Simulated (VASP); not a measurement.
## Al16Si (a cell with a defect): single point with PBE

Al16Si (a cell with a defect):

```
Al Si
1.0
    -4.03893    4.03893    4.03893
     4.03893   -4.03893    4.03893
     4.03893    4.03893   -4.03893
Al Si
16 1
Direct
  0.02899 0.01868 0.04671
  0.98491 0.21080 0.73309
  0.03171 0.48878 0.51768
  0.98651 0.76169 0.28597
  0.27203 0.00743 0.77596
  0.25822 0.26106 0.50430
  0.18614 0.47564 0.21615
  0.27714 0.76185 0.02519
  0.47960 0.03136 0.51700
  0.51626 0.28170 0.27439
  0.47716 0.47332 0.95827
  0.51613 0.75173 0.74324
  0.76200 0.02554 0.24291
  0.73251 0.23579 0.00784
  0.78866 0.48624 0.81630
  0.60583 0.74794 0.37022
  0.86952 0.72383 0.64815
```

```yaml
Program: VASP 6.6.1
Task: single point
Functional: PBE
Potentials_or_basis: VASP PAW PBE potentials, release 64 (Al, Si)
Cutoff: 400 eV
k_mesh: 3 × 3 × 3
Occupations: methfessel-paxton, width 0.1 eV
Spin: no spin polarisation
Dipole_correction: no
Further_INCAR_settings: ALGO = Normal; EDIFF = 1e-06; NBANDS = 40
```

```yaml
Pressure: 10.2 GPa
Largest_force: 0.135 eV/Å
Band_gap_on_the_k_mesh: zero (bands 26 and 27 overlap by 1.23 eV)
```

Forces in eV/Å, atoms in the order of the input:
```
Al   0.018  0.024  0.004
Al   0.017 -0.016 -0.008
Al  -0.020  0.018  0.005
Al  -0.020 -0.001 -0.005
Al  -0.005  0.024  0.019
Al   0.003  0.023 -0.026
Al   0.007  0.027 -0.017
Al   0.003 -0.020 -0.033
Al  -0.014 -0.018 -0.029
Al   0.009  0.027 -0.003
Al   0.007 -0.009 -0.019
Al  -0.012  0.032 -0.001
Al   0.005 -0.013 -0.018
Al  -0.004  0.008  0.016
Al  -0.008 -0.113 -0.025
Al  -0.009 -0.013  0.008
Si   0.023  0.021  0.132
```

Stress tensor (GPa, compression positive):
```
 9.81 -0.18 -0.01
-0.18 10.50 -0.83
-0.01 -0.83 10.16
```

Levels at points of the mesh, in eV from the Fermi level:
| k point | band 23 | band 24 | band 25 | band 26 | band 27 | band 28 |
| --- | --- | --- | --- | --- | --- | --- |
| (0.00, 0.00, 0.00) | 0.34 | 0.46 | 0.47 | 0.50 | 0.66 | 0.84 |

It took 3.5 min on 1 thread of Intel Xeon 8481C, with other jobs on the host, peak memory 0.34 GiB.

Caveat: the k points lie up to 0.37 Å⁻¹ apart, too coarse for converged energies and pressures of a metal.
